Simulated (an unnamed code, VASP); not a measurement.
## One calculation of MoSe3, two programs

```xyz
4
Lattice="4.3895 0.0000 0.0000 0.0000 4.3895 0.0000 0.0000 0.0000 4.4130" Properties=species:S:1:pos:R:3 pbc="T T T"
Mo    0.0000    0.0000    0.0000
Se    0.0000    2.1948    2.2065
Se    2.1948    0.0000    2.2065
Se    2.1948    2.1948    0.0000
```

Change from the starting cell: species swapped into the CdAu3 type (P4/mmm, No. 123).

Alike in both runs: task single point; functional PBE; k mesh 4 × 4 × 4; occupations gaussian, width 0.1 eV; collinear spin.

|  | VASP | unnamed code |
| --- | --- | --- |
| version | VASP 6.6.1 | unnamed code |
| potentials or method | VASP PAW PBE potentials, release 64 (Mo_sv, Se) | scalar-relativistic, plane waves, PAW |
| plane-wave cutoff (eV) | 520 | 420 |
| valence electrons in the cell | 32 | 62 |

VASP gave:

```
gap on the k mesh at the Fermi level (eV)                     : none
pressure (GPa)                                                : -9.6
traceless stress, the component that is largest in VASP (GPa) : 0.35
net moment per atom (μB)                                      : 0.00
size of the moment on the site where the two differ most (μB) : 0.00
```

Problem. Which values does the unnamed code return?

Solution. gap on the k mesh at the Fermi level (eV): none; pressure (GPa): -4.9; traceless stress, the component that is largest in VASP (GPa): 0.14; net moment per atom (μB): 0.77; size of the moment on the site where the two differ most (μB): 2.81.

The net moments are unlike, so the other rows may belong to different states. Site moments also hang on the region over which each program counts them. A gap of «none» marks a metal or a gap that the smearing closes. VASP's potentials hold 32 valence electrons a cell and the unnamed code's 62, so a difference there can come from the potentials and not from the codes.

Cost of the runs:

- unnamed code: 12 s of wall time on 1 thread of an Arm Neoverse V1, started by `dft run input.yaml --threads 1 --pin off --max-ram 2048MiB --backend cpu --events-out ev --progress --plain --runs-dir out`.

Each time is that of a single run on a host shared with other jobs, which can slow it. A time includes anything else that the run computed. The unnamed code was a development build.
